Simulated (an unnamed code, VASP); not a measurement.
**BeS2: VASP beside the unnamed code**

```
CELL_PARAMETERS angstrom
4.68192 0.00000 0.00000
0.00000 4.68192 0.00000
0.00000 0.00000 5.56279
ATOMIC_POSITIONS crystal
Be 0.00000 0.00000 0.00000
Be 0.50000 0.50000 0.00000
S 0.84022 0.34022 0.20664
S 0.15978 0.65978 0.20664
S 0.34022 0.15978 0.79336
S 0.65978 0.84022 0.79336
```

Alike in both runs: functional PBE; k mesh 4 × 4 × 3; occupations gaussian, width 0.2 eV; no spin polarisation.

The unnamed code relaxed the structure, and its values are those at the end. VASP's run is a single point on that final structure, the one shown.

|  | VASP | unnamed code |
| --- | --- | --- |
| version | VASP 6.6.1 | unnamed code |
| potentials or method | VASP PAW PBE potentials, release 64 (Be, S) | scalar-relativistic, plane waves, PAW |
| plane-wave cutoff (eV) | 520 | 420 |
| valence electrons in the cell | 28 | 28 |

```csv
,VASP,unnamed code,unnamed code less VASP
gap on the k mesh at the Fermi level (eV),2.31,2.28,-0.030
least direct gap on the mesh (eV),2.53,2.50,-0.033
pressure (GPa),-0.1,0.1,+0.18
rms of the force components (eV/Å),0.057,0.011,-0.0455
```

The functional is the same, so the differences come from potentials, cutoffs and numerics.

How long it took:

|  | VASP | unnamed code |
| --- | --- | --- |
| wall time | not given | 13 s |
| run on | 1 core | 1 thread |
| processor | Intel Xeon Platinum 8488C (Sapphire Rapids) | Intel Xeon at 2.7 GHz |
| launch command | `mpirun -np 1 vasp_std > vasp.out` | `dft run input.yaml --threads 1 --pin off --max-ram 2560MiB --backend cpu --events-out ev --progress --plain --runs-dir out` |

Each run was timed once on a shared host, so it is rough. The unnamed code's time covers its whole relaxation, of 5 steps. The unnamed code was a development build. These times show the scale of the cost.
